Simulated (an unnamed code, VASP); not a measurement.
**Two plane-wave programs on SiC**

File INCAR:

```
PREC     = Accurate       # precision mode
ENCUT    = 520            # plane-wave cutoff, eV
EDIFF    = 1E-6           # SCF threshold, eV
ISMEAR   = 0              # smearing method
SIGMA    = 0.02           # smearing width, eV
LREAL    = False          # projectors in reciprocal space
LASPH    = True           # aspherical terms in the spheres
NELM     = 120            # most SCF steps
ALGO     = Normal         # electronic algorithm
ISIF     = 2              # what is computed and relaxed
LWAVE    = False          # write WAVECAR
LCHARG   = False          # write CHGCAR
LDIPOL   = True         
IDIPOL   = 3            
DIPOL    = 0.5 0.5 0.500
GGA      = PE             # functional
IVDW     = 12             # dispersion correction
NBANDS   = 11             # bands
GGA_COMPAT= False        
NELMDL   = -8
```

KPOINTS

```
Automatic mesh
0
Gamma
  9 9 1
```

The input POSCAR:

```
SiC
1.0
    3.0160000000      0.0000000000      0.0000000000
   -1.5080000000      2.6119326178      0.0000000000
    0.0000000000      0.0000000000     28.0000000000
C Si
1 1
Direct
    0.3333333333      0.6666666667      0.5000000000
    0.6666666667      0.3333333333      0.5000000000
```

Input for the unnamed code:

```yaml
crystal:
  lattice:
    - [3.016, 0.0, 0.0]
    - [-1.508, 2.6119326178, 0.0]
    - [0.0, 0.0, 28.0]
  atoms:
    - { symbol: C, position: [0.3333333333, 0.6666666667, 0.5] }
    - { symbol: Si, position: [0.6666666667, 0.3333333333, 0.5] }
  periodic: [true, true, false]
basis:
  ecutwfc: 420
kpoints:
  mp_grid: { grid: [9, 9, 1] }
hamiltonian:
  xc: pbe
  dispersion: d3bj
scf:
  occupations: { method: gaussian, width: 0.02 }
output:
  forces: true
  stress: true
  eigenvalues: true
```

Alike in both runs: task single point; functional PBE; dispersion D3(BJ); k mesh 9 × 9 × 1; occupations gaussian, width 0.02 eV; no spin polarisation.

|  | VASP | unnamed code |
| --- | --- | --- |
| version | VASP 6.6.1 | unnamed code |
| potentials or method | VASP PAW PBE potentials, release 64 (C, Si), cutoff 520 eV | scalar-relativistic, plane waves, PAW |
| valence electrons in the cell | 8 | 8 |

The unnamed code gave:

```
gap on the k mesh at the Fermi level (eV) : 2.77
least direct gap on the mesh (eV)         : 2.83
```

Problem. Estimate VASP's values.

Solution. gap on the k mesh at the Fermi level (eV): 2.77; least direct gap on the mesh (eV): 2.82.

How long it took:

|  | unnamed code | VASP |
| --- | --- | --- |
| wall time | 1.1 s | not given |
| run on | 4 threads | 1 core |
| processor | Intel Xeon 6975P-C (Granite Rapids) | Intel Xeon Platinum 8559C (Emerald Rapids) |
| launch command | `dft run input.yaml --threads 4 --pin off --max-ram 12288MiB --backend cpu --events-out ev --progress --plain --runs-dir out` | `mpirun -np 1 vasp_std > vasp.out` |

Each time is that of a single run on a host shared with other jobs, which can slow it. A run may also have computed things that aren't shown. The unnamed code was a development build. These times show the scale of the cost.
